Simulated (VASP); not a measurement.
Crystal: NbAs.

```
CELL_PARAMETERS angstrom
0.00000 2.92602 2.92602
2.92602 0.00000 2.92602
2.92602 2.92602 0.00000
ATOMIC_POSITIONS crystal
Nb 0.00000 0.00000 0.00000
As 0.25000 0.25000 0.25000
```

Base run:

- Program: VASP 6.6.1
- Functional: r2SCAN
- Potentials or basis: VASP PAW PBE potentials, release 64 (Nb_sv, As)
- Cutoff: 520 eV
- k mesh: 12 × 12 × 12
- Occupations: gaussian, width 0.1 eV
- Spin: collinear spin
- Starting moments: [0.96, -0.06] μB
- Fixed moment: 1.25 μB

Its results: pressure -0.7 GPa; site moments Nb +1.03; As -0.07 μB.

Task: The run is repeated on the same cell with these changes: fixed moment from 1.25 μB to 1.5 μB; moments at the start from [0.96, -0.06] to [1.13, -0.07]. What comes out?

Result: Pressure 0.3 GPa; site moments Nb +1.22; As -0.07 μB.

Caveats: the PAW data sets were made with another functional, which shifts forces and pressure a little; the total moment is fixed, so each spin has its own Fermi level and the state may be an excited one.

Run times: of two timed runs behind this (r2SCAN single point; inputs of 2 atoms), the shorter needed 2.5 min of wall time and the longer 2.7 min, on one MPI rank of Intel Xeon 6975P-C (Granite Rapids). Launch command: `mpirun -np 1 vasp_std > vasp.out`. The hosts were shared with other jobs.
